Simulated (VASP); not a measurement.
# CF4 in VASP: notebook

Runs on CF4. Level: PBE+D3(BJ). Tasks: single point.

Program: VASP 6.6.1. These are calculated values, not measurements. Logs are shortened: lines on timing, memory, paths and dates and some standing lists are left out, and cuts for length are marked.

## 1. The cell of the first run

The cell holds an amorphous packing of atoms, 40 atoms: a = 8.996 Å, b = 8.996 Å, c = 8.996 Å, α = 90.00°, β = 90.00°, γ = 90.00°.

## 2. Single point, PBE+D3(BJ)

Contents of INCAR:

```
SYSTEM = CF4
  PREC = Accurate
  ENCUT = 520
  EDIFF = 1E-6
  ISMEAR = -1
  SIGMA = 0.05
  LREAL = Auto
  LASPH = .TRUE.
  NELM = 60
  ALGO = Normal
  ISIF = 2
  LWAVE = .FALSE.
  LCHARG = .TRUE.
  GGA = PE
  IVDW = 12
  LELF = .TRUE.
  LVHAR = .TRUE.
  NBANDS = 154
```

Contents of KPOINTS:

```
regular mesh
0
G
  1 1 1
  0 0 0
```

Contents of POSCAR:

```
CF4
1.0
    8.9958830000      0.0000000000      0.0000000000
    0.0000000000      8.9958830000      0.0000000000
    0.0000000000      0.0000000000      8.9958830000
C F
8 32
Direct
    0.2206898422      0.5876465934      0.2485692622
    0.1161864822      0.4739612554      0.7200849544
    0.6424827891      0.8513561148      0.5887804455
    0.7960752713      0.8263224411      0.0453874289
    0.3789400107      0.1756247830      0.0145844494
    0.8046680909      0.3226920581      0.1456555182
    0.1387634766      0.9643855973      0.6812116165
    0.5604452615      0.4558418557      0.5692937536
    0.1486235426      0.5677041375      0.1275805833
    0.2829071921      0.4801196281      0.3355979619
    0.3601758716      0.6646818328      0.2343516473
    0.1246014427      0.6610023719      0.3304845116
    0.2098404348      0.4805420435      0.8453200203
   -0.0172745688      0.4185692500      0.7680958056
    0.0823598973      0.6177937174      0.6731412581
    0.1395193779      0.3880664077      0.6096233132
    0.7625599399      0.7606701866      0.6019531379
    0.5840227135      0.8906185196      0.7111586489
    0.6964074566      0.9676648751      0.4997174819
    0.5671260953      0.7837251774      0.4819871490
    0.7005760302      0.9371953815     -0.0071921789
    0.6748309199      0.7491426912      0.1020800293
    0.8371829647      0.7465526175     -0.0674864268
    0.9046693915      0.8667631627      0.1453887295
    0.4356659596      0.3255155720      0.0454985909
    0.2347629466      0.1675433084     -0.0313810217
    0.4620113445      0.0830268691     -0.0671307086
    0.3847648975      0.1183541404      0.1365735859
    0.9155076828      0.3483260065      0.2393317032
    0.7824134662      0.1767141702      0.1807826980
    0.6925279042      0.4141783525      0.1616517245
    0.8518452274      0.3618321848      0.0007225527
    0.0060472107      0.9299587378      0.6342234553
    0.2437114845      0.8790132108      0.6241521816
    0.1740018184      1.1085960100      0.6813338946
    0.1350284347      0.9418197191      0.8246105468
    0.6939174287      0.5156803396      0.6007414725
    0.5249845957      0.3334303036      0.6575563511
    0.4352324280      0.5510187271      0.6194166821
    0.5433930166      0.4128777575      0.4184025070
```

Potentials or basis: VASP PAW PBE potentials, release 64 (C, F).

On the command line:

```bash
$ cat potpaw_PBE.64/C/POTCAR potpaw_PBE.64/F/POTCAR > POTCAR
$ mpirun -np 1 vasp_gam > vasp.out
```

OUTCAR:

```text
SYSTEM = CF4
   PREC = Accurate
   ENCUT = 520
   EDIFF = 1E-6
   ISMEAR = -1
   LREAL = Auto
   LASPH = .TRUE.
   NELM = 60
   ISIF = 2
   GGA = PE
   IVDW = 12
 IVDW          = 12

 ion  position               nearest neighbor table
   1  0.221  0.588  0.249-   9 1.28  12 1.31  10 1.36  11 1.44
   2  0.116  0.474  0.720-  16 1.28  14 1.37  15 1.39  13 1.41
   3  0.642  0.851  0.589-  18 1.27  20 1.32  17 1.36  19 1.40
   4  0.796  0.826  0.045-  23 1.30  24 1.38  22 1.39  21 1.40
   5  0.379  0.176  0.015-  28 1.21  27 1.34  26 1.36  25 1.47
   6  0.805  0.323  0.146-  31 1.31  29 1.33  30 1.37  32 1.42
   7  0.139  0.964  0.681-  33 1.30  36 1.31  34 1.32  35 1.34
   8  0.560  0.456  0.569-  37 1.35  38 1.39  40 1.42  39 1.48
   9  0.149  0.568  0.128-   1 1.28
  10  0.283  0.480  0.336-   1 1.36
  11  0.360  0.665  0.234-   1 1.44
  12  0.125  0.661  0.330-   1 1.31
  13  0.210  0.481  0.845-   2 1.41
  14  0.983  0.419  0.768-   2 1.37
[... 24 lines left out ...]
  39  0.435  0.551  0.619-   8 1.48
  40  0.543  0.413  0.418-   8 1.42

  LATTYP: Found a simple cubic cell.
 ALAT       =     8.9958830000

  Lattice vectors:

 A1 = (   8.9958830000,   0.0000000000,   0.0000000000)
 A2 = (   0.0000000000,   8.9958830000,   0.0000000000)
 A3 = (   0.0000000000,   0.0000000000,   8.9958830000)

Analysis of symmetry for initial positions (statically):
=====================================================================
 Subroutine PRICEL returns:
 Original cell was already a primitive cell.

 Routine SETGRP: Setting up the symmetry group for a
 simple cubic supercell.

 Subroutine GETGRP returns: Found  1 space group operations
 (whereof  1 operations were pure point group operations)
 out of a pool of 48 trial point group operations.

The static configuration has the point symmetry C_1 .

Analysis of symmetry for dynamics (positions and initial velocities):
=====================================================================
 Subroutine PRICEL returns:
 Original cell was already a primitive cell.

 Routine SETGRP: Setting up the symmetry group for a
 simple cubic supercell.

 Subroutine GETGRP returns: Found  1 space group operations
 (whereof  1 operations were pure point group operations)
 out of a pool of 48 trial point group operations.

The dynamic configuration has the point symmetry C_1 .

 Subroutine INISYM returns: Found  1 space group operations
 (whereof  1 operations are pure point group operations),
 and found     1 'primitive' translations

----------------------------------------------------------------------------------------

                                     Primitive cell

  volume of cell :     728.0000

  direct lattice vectors                    reciprocal lattice vectors
     8.995883000  0.000000000  0.000000000     0.111161962  0.000000000  0.000000000
     0.000000000  8.995883000  0.000000000     0.000000000  0.111161962  0.000000000
     0.000000000  0.000000000  8.995883000     0.000000000  0.000000000  0.111161962

  length of vectors
     8.995883000  8.995883000  8.995883000     0.111161962  0.111161962  0.111161962

  position of ions in fractional coordinates (direct lattice)
     0.220689842  0.587646593  0.248569262
     0.116186482  0.473961255  0.720084954
     0.642482789  0.851356115  0.588780445
     0.796075271  0.826322441  0.045387429
     0.378940011  0.175624783  0.014584449
     0.804668091  0.322692058  0.145655518
[... 32 lines left out ...]
     0.435232428  0.551018727  0.619416682
     0.543393017  0.412877757  0.418402507

  ion indices of the primitive-cell ions
   primitive index   ion index
                 1           1
                 2           2
                 3           3
                 4           4
                 5           5
                 6           6
[... 32 lines left out ...]
                39          39
                40          40

----------------------------------------------------------------------------------------

 KPOINTS: regular mesh

Automatic generation of k-mesh.
 Grid dimensions read from file:
 generate k-points for:    1    1    1

 Generating k-lattice:

  Cartesian coordinates                     Fractional coordinates (reciprocal lattice)
     0.111161962  0.000000000  0.000000000     1.000000000  0.000000000  0.000000000
     0.000000000  0.111161962  0.000000000     0.000000000  1.000000000  0.000000000
     0.000000000  0.000000000  0.111161962     0.000000000  0.000000000  1.000000000

  Length of vectors
     0.111161962  0.111161962  0.111161962

  Shift w.r.t. Gamma in fractional coordinates (k-lattice)
     0.000000000  0.000000000  0.000000000

 Subroutine IBZKPT returns following result:
 ===========================================

 Found      1 irreducible k-points:

 Following reciprocal coordinates:
            Coordinates               Weight
  0.000000  0.000000  0.000000      1.000000
   k-points           NKPTS =      1   k-points in BZ     NKDIM =      1   number of bands    NBANDS=    154
   number of dos      NEDOS =    301   number of ions     NIONS =     40
   total plane-waves  NPLWV = 343000
   dimension x,y,z NGX =    70 NGY =   70 NGZ =   70
   dimension x,y,z NGXF=   140 NGYF=  140 NGZF=  140
   ions per type =               8  32
   NGX,Y,Z   is equivalent  to a cutoff of  12.94, 12.94, 12.94 a.u.
   NGXF,Y,Z  is equivalent  to a cutoff of  25.87, 25.87, 25.87 a.u.
 SYSTEM =  CF4
   PREC   = accura    normal or accurate (medium, high low for compatibility)
   ISTART =      0    job   : 0-new  1-cont  2-samecut
   ICHARG =      2    charge: 1-file 2-atom 10-const
   ISPIN  =      1    spin polarized calculation?
   LNONCOLLINEAR =      F non collinear calculations
   LSORBIT =      F    spin-orbit coupling
   LASPH  =      T    aspherical Exc in radial PAW
   ENCUT  =  520.0 eV  38.22 Ry    6.18 a.u.  16.73 16.73 16.73*2*pi/ulx,y,z
   NELM   =     60;   NELMIN=  2; NELMDL= -5     # of ELM steps
   EDIFF  = 0.1E-05   stopping-criterion for ELM
   LREAL  =      T    real-space projection
   EDIFFG = 0.1E-04   stopping-criterion for IOM
   NSW    =      0    number of steps for IOM
   IBRION =     -1    ionic relax: 0-MD 1-quasi-New 2-CG
   NFREE  =      0    steps in history (QN), initial steepest desc. (CG)
   ISIF   =      2    stress and relaxation
   ISYM   =      2    0-nonsym 1-usesym 2-fastsym
   POTIM  = 0.5000    time-step for ionic-motion
   TEBEG  =    0.0;   TEEND  =   0.0 temperature during run
   PSTRESS=    0.0 pullay stress
   NELECT =     256.0000    total number of electrons
   NUPDOWN=      -1.0000    fix difference up-down
   EMIN   =  10.00;   EMAX   =-10.00  energy-range for DOS
   EFERMI =   0.00;   METHOD = LEGACY
   ISMEAR =    -1;   SIGMA  =   0.05  broadening in eV -4-tet -1-fermi 0-gaus
   EFERMI_NEDOS =   21; number of points for ismear=-14 and -15
   IALGO  =     38    algorithm
   IMIX   =      4    mixing-type and parameters
     AMIX     =   0.40;   BMIX     =  1.00
     AMIX_MAG =   1.60;   BMIX_MAG =  1.00
  volume/ion in A,a.u.               =      18.20       122.82
  Fermi-wavevector in a.u.,A,eV,Ry     =   1.155521  2.183617 18.166878  1.335228
  Thomas-Fermi vector in A             =   2.292148
   LORBIT       =      0    0 simple, 1 ext, 2 COOP (PROOUT), +10 PAW based schemes
   GGA     = PE    functional components
   LHFCALC =     F    Hartree Fock is set to
   AEXX    =    0.0000 exact exchange contribution
   IVDW    =    12    specifies the selected vdW correction
   LEPSILON=     F    determine dielectric tensor
   LRPA    =     F    only Hartree local field effects (RPA)
 non-spin polarized calculation
  energy-cutoff  :      520.00
  volume of cell :      728.00
 maximum number of plane-waves:      9775
 NGX is ok and might be reduce to    70
   NGX = 33   NGY = 33   NGZ = 33

 number of electron     255.9999919 magnetization

 Free energy of the ion-electron system (eV)
  ---------------------------------------------------
  ext. energy  EPLUGINS =         0.00000000
  ---------------------------------------------------
  free energy    TOTEN  =      -198.02792580 eV

  energy without entropy =     -198.02792580  energy(sigma->0) =     -198.02792580

 E-fermi :  -3.9712     XC(G=0):  -6.6158

 val. band max:       -5.2868462938   @ k =   0.0000   0.0000   0.0000
 cond. band min:       2.0086863184   @ k =   0.0000   0.0000   0.0000
 fundamental gap:      7.2955326121
 Fermi energy:        -3.9712018594

 k-point     1 :       0.0000    0.0000    0.0000
  band No.  band energies     occupation
      1     -31.7411      2.00000
      2     -31.2778      2.00000
      3     -31.1771      2.00000
      4     -31.1422      2.00000
      5     -30.8586      2.00000
      6     -30.7374      2.00000
[... 132 lines left out ...]
    139       4.5402      0.00000
    140       4.6816      0.00000
 [bands above 140 left out]

------------------------ aborting loop because EDIFF is reached ----------------------------------------

 Edisp (eV)   -1.17132

 E8    (eV) :    -0.2666

  FORCE on cell =-STRESS in cart. coord.  units (eV):
  Direction    XX          YY          ZZ          XY          YZ          ZX
  --------------------------------------------------------------------------------------
  -------------------------------------------------------------------------------------
  Total      -5.96422     8.08136    13.05791     0.24890    -4.26045    -8.23436
  in kB     -13.12601    17.78539    28.73775     0.54778    -9.37637   -18.12212
  external pressure =       11.13 kB  Pullay stress =        0.00 kB

 VOLUME and BASIS-vectors are now :
 -----------------------------------------------------------------------------
  energy-cutoff  :      520.00
  volume of cell :      728.00
      direct lattice vectors                 reciprocal lattice vectors
     8.995883000  0.000000000  0.000000000     0.111161962  0.000000000  0.000000000
     0.000000000  8.995883000  0.000000000     0.000000000  0.111161962  0.000000000
     0.000000000  0.000000000  8.995883000     0.000000000  0.000000000  0.111161962

 POSITION                                       TOTAL-FORCE (eV/Angst)
 -----------------------------------------------------------------------------------
      1.98530      5.28640      2.23610         3.891562      1.689529      3.054061
      1.04520      4.26370      6.47780        -3.384889      1.932164      2.690093
      5.77970      7.65870      5.29660         3.859787     -0.050940     -5.189503
      7.16140      7.43350      0.40830        -4.664243      0.452549      0.696426
      3.40890      1.57990      0.13120        -0.230200      2.129792     -2.536135
      7.23870      2.90290      1.31030         1.596997      0.111512     -1.076233
[... 32 lines left out ...]
      3.91530      4.95690      5.57220         2.669920     -0.662231     -1.663729
      4.88830      3.71420      3.76390         0.760870      1.256918      3.048146
 -----------------------------------------------------------------------------------
    total drift:                                0.024357      0.012349     -0.018876

  FREE ENERGIE OF THE ION-ELECTRON SYSTEM (eV)
  ---------------------------------------------------
  free  energy   TOTEN  =      -199.1992438392 eV

  energy  without entropy=     -199.1992438392  energy(sigma->0) =     -199.19924384
```

Run time: 1.8 min. Hardware: 1 thread of Intel Xeon 6975P-C (Granite Rapids), shared host; peak memory 0.62 GiB.

Results:

* Free energy: -199.1992 eV
* Pressure: 1.1 GPa
* Largest force: 8.441 eV/Å
* Band gap on the k mesh: 7.30 eV
* Dispersion energy per atom: -0.029 eV

Forces in eV/Å, atoms in the order of the input:
```
C    3.892  1.690  3.054
C   -3.385  1.932  2.690
C    3.860 -0.051 -5.190
C   -4.664  0.453  0.696
C   -0.230  2.130 -2.536
C    1.597  0.112 -1.076
C    0.581  0.334  2.012
C   -3.109 -0.933  0.732
F    0.450 -1.769 -2.457
F   -2.150 -1.986 -0.847
F   -1.966  0.931 -1.519
F   -0.475  1.255  1.658
F   -0.633 -0.339 -2.637
F   -0.174  0.371  1.156
F    1.243 -1.086  0.376
F    2.955 -0.796 -1.895
F    0.478  0.566  1.763
F   -1.114  0.271  1.126
F    0.061  1.377  1.750
F   -3.139 -1.233  0.307
F    2.813  2.018 -0.406
F    1.511 -1.745  2.378
F    2.196 -0.309 -0.853
F   -1.667 -0.563 -1.733
F   -1.060 -1.890 -2.254
F    0.686  1.516 -0.589
F    0.677  1.323 -2.354
F   -0.222 -2.843  7.945
F    1.188  1.790  0.648
F   -1.552  0.310 -1.795
F   -1.103 -0.257  1.147
F   -0.073 -1.910  1.356
F   -1.150  0.272 -1.924
F    0.586 -0.097 -1.256
F    0.098  1.159 -2.443
F   -0.071 -1.881  3.386
F   -1.895 -1.402 -0.643
F    1.531  0.685 -1.158
F    2.670 -0.662 -1.664
F    0.761  1.257  3.048
```

Levels at points of the mesh, in eV from the valence-band top:
```tsv
k point	band 126	band 127	band 128	band 129	band 130	band 131
(0.00, 0.00, 0.00)	-0.26	-0.12	0.00	7.30	8.05	8.36
```

Caveat: the k points lie up to 0.70 Å⁻¹ apart.

## 3. Single point, PBE+D3(BJ)

Contents of INCAR:

```
ALGO     = Normal         # electronic algorithm
EDIFF    = 1E-6           # SCF threshold, eV
ENCUT    = 520            # plane-wave cutoff, eV
GGA      = PE             # functional
ISIF     = 2              # what is computed and relaxed
ISMEAR   = -1             # smearing method
IVDW     = 12             # dispersion correction
LASPH    = True           # aspherical terms in the spheres
LCHARG   = False          # write CHGCAR
LREAL    = Auto         
LWAVE    = False          # write WAVECAR
NBANDS   = 154            # bands
NELM     = 60             # most SCF steps
PREC     = Accurate       # precision mode
SIGMA    = 0.05           # smearing width, eV
```

Contents of KPOINTS:

```
k-points
0
Gamma
  1 1 1
```

Contents of POSCAR:

```
CF4
1.0
    8.9958830000      0.0000000000      0.0000000000
    0.0000000000      8.9958830000      0.0000000000
    0.0000000000      0.0000000000      8.9958830000
C F
8 32
Direct
    0.2326619855      0.5545425613      0.2863309805
    0.1095056483      0.4344431781      0.7468972195
    0.6853246090      0.8324030004      0.5320211479
    0.7796566496      0.8077139287      0.1011462688
    0.3609428891      0.1628745060      0.0104269920
    0.7474974941      0.3485816790      0.1268246819
    0.1605845696      0.9372176139      0.6749531980
    0.5693715670      0.4277067632      0.5830889530
    0.1455443562      0.5475504739      0.1605623372
    0.2484136354      0.4039181034      0.3343751803
    0.3867658128      0.5790871224      0.2544719623
    0.1722009946      0.6411043807      0.3835309997
    0.2349074571      0.4253501296      0.8167513962
   -0.0157183014      0.3617432552      0.8200973712
    0.0678087965      0.5757744960      0.7028770828
    0.1287255515      0.3478813586      0.6176492069
    0.8037676791      0.7363479494      0.5458719283
    0.5799319533      0.8263002087      0.6336231807
    0.7379375654      0.9700548573      0.5242064620
    0.5928934380      0.7627266829      0.4071751489
    0.6530431754      0.8808029184      0.0679199585
    0.7438736142      0.6828790459      0.1599509464
    0.8595820999      0.7889053248     -0.0349048559
    0.8622055222      0.8876171466      0.1754246915
    0.3543954496      0.3099973621     -0.0125613017
    0.2272483980      0.0981782444     -0.0218877902
    0.4539076375      0.1029693250     -0.0825266402
    0.3826417040      0.1448440359      0.1471228561
    0.9067036554      0.3433014858      0.1829170077
    0.6980526536      0.2184554868      0.1528699295
    0.6756979832      0.4545190283      0.2000804146
    0.7486980433      0.3629993854     -0.0164964351
    0.0683312578      0.9065924935      0.5695383099
    0.3228921497      0.9168749749      0.6180605061
    0.1535591337      1.0648093133      0.7110474869
    0.1504577149      0.8228653041      0.7839141527
    0.7062341740      0.4915915425      0.5660367081
    0.5884914244      0.3132988724      0.6602687029
    0.4793192619      0.5253291978      0.6654377341
    0.5062760376      0.3938690621      0.4564865950
```

Potentials or basis: VASP PAW PBE potentials, release 64 (C, F).

On the command line:

```bash
$ cat potpaw_PBE.64/C/POTCAR potpaw_PBE.64/F/POTCAR > POTCAR
$ mpirun -np 1 vasp_gam > vasp.out
```

Run time: 1.7 min. Hardware: 1 thread of Intel Xeon 6975P-C (Granite Rapids), shared host; peak memory 0.64 GiB.

It converged, with:

* Free energy: -200.3259 eV
* Pressure: 1.3 GPa
* Largest force: 9.431 eV/Å
* Band gap on the k mesh: 7.47 eV
* Dispersion energy per atom: -0.030 eV

Forces on the atoms (eV/Å):
```
C    2.298 -4.164 -1.882
C   -2.878 -1.577 -2.724
C   -1.402 -2.806 -1.374
C   -1.703 -0.453 -5.376
C   -2.778  0.829 -2.313
C    3.725  0.561  1.518
C    4.661 -8.096 -1.292
C    0.094  3.599  0.272
F    1.189  0.701  0.972
F   -1.349  1.739  0.016
F   -2.652  1.322  0.012
F    0.252  0.559  0.545
F   -0.641  1.184  0.427
F    2.548  1.741 -0.706
F    0.544 -2.033  1.048
F   -0.393  1.082  0.929
F   -1.177  1.482  0.186
F    0.984  0.028  1.344
F   -0.346 -0.229 -1.010
F    2.361  2.115  0.956
F   -0.553  0.304 -0.310
F    0.324 -1.286  0.608
F   -0.981 -0.646  0.622
F    3.295  3.107  4.120
F    0.538  0.224  0.166
F   -0.642  0.264  0.054
F    2.044 -0.727 -0.674
F    1.605 -1.244  4.017
F   -2.658  0.623 -0.997
F   -1.518 -2.768  1.446
F   -0.062 -0.958 -0.155
F    0.135  1.429 -1.568
F   -1.055 -0.773 -1.533
F   -3.087  0.186  0.693
F   -0.725  6.524  2.911
F    0.010  2.484 -0.957
F   -0.766 -0.097 -0.512
F    0.335 -3.986  2.534
F    0.640 -0.452 -1.080
F   -0.216  0.209 -0.932
```

Stress tensor (GPa, compression positive):
```
-2.62  0.86  1.18
 0.86  3.50 -0.53
 1.18 -0.53  3.08
```

Levels at points of the mesh, in eV from the valence-band top:
```tsv
k point	band 124	band 125	band 126	band 127	band 128	band 129	band 130	band 131	band 132	band 133
(0.00, 0.00, 0.00)	-0.39	-0.30	-0.21	-0.14	0.00	7.47	8.10	8.69	8.83	9.05
```

Caveat: the k points lie up to 0.70 Å⁻¹ apart.
